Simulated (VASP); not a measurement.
Set up this calculation in VASP 6.6.1, as the native input.

```
Task                   : single point
Functional             : PBE
Potentials or basis    : VASP PAW PBE potentials, release 64 (Y_sv, N)
Cutoff                 : 600 eV
k mesh                 : 12 × 12 × 12
Occupations            : gaussian, width 0.01 eV
Spin                   : no spin polarisation
Dipole correction      : no
Further INCAR settings : ALGO = Normal; EDIFF = 1e-06; NBANDS = 15
```

The structure of YN lies in POSCAR:

```
YN
1.0
    0.0000000000      2.4281527580      2.4281527580
    2.4281527580      0.0000000000      2.4281527580
    2.4281527580      2.4281527580      0.0000000000
Y N
1 1
Direct
    0.0000000000      0.0000000000      0.0000000000
    0.5000000000      0.5000000000      0.5000000000
```

The input as run:

INCAR

```
PREC = Accurate
ENCUT = 600
EDIFF = 1E-6
ISMEAR = 0
SIGMA = 0.01
LREAL = False
LASPH = True
NELM = 120
ALGO = Normal
ISIF = 2
LWAVE = False
LCHARG = True
GGA = PE
LELF = True
LVHAR = True
NBANDS = 15
GGA_COMPAT = False
```

KPOINTS

```
Automatic mesh
0
Gamma
  12 12 12
```

Potentials or basis: VASP PAW PBE potentials, release 64 (Y_sv, N).

The run is started by

```bash
$ cat potpaw_PBE.64/Y_sv/POTCAR potpaw_PBE.64/N/POTCAR > POTCAR
$ mpirun -np 1 vasp_std > vasp.out
```

Results of the run:

```yaml
Pressure: 4.9 GPa
Band_gap_on_the_k_mesh: 0.15 eV (least direct gap 0.53 eV)
```

Caveat: the cell stands under pressure; semilocal functionals underestimate gaps, and a narrow one can read as zero.

It took 18 s on 1 thread of Intel(R) Xeon(R) 6975P-C (Granite Rapids), with other jobs on the host, peak memory 0.2 GiB.
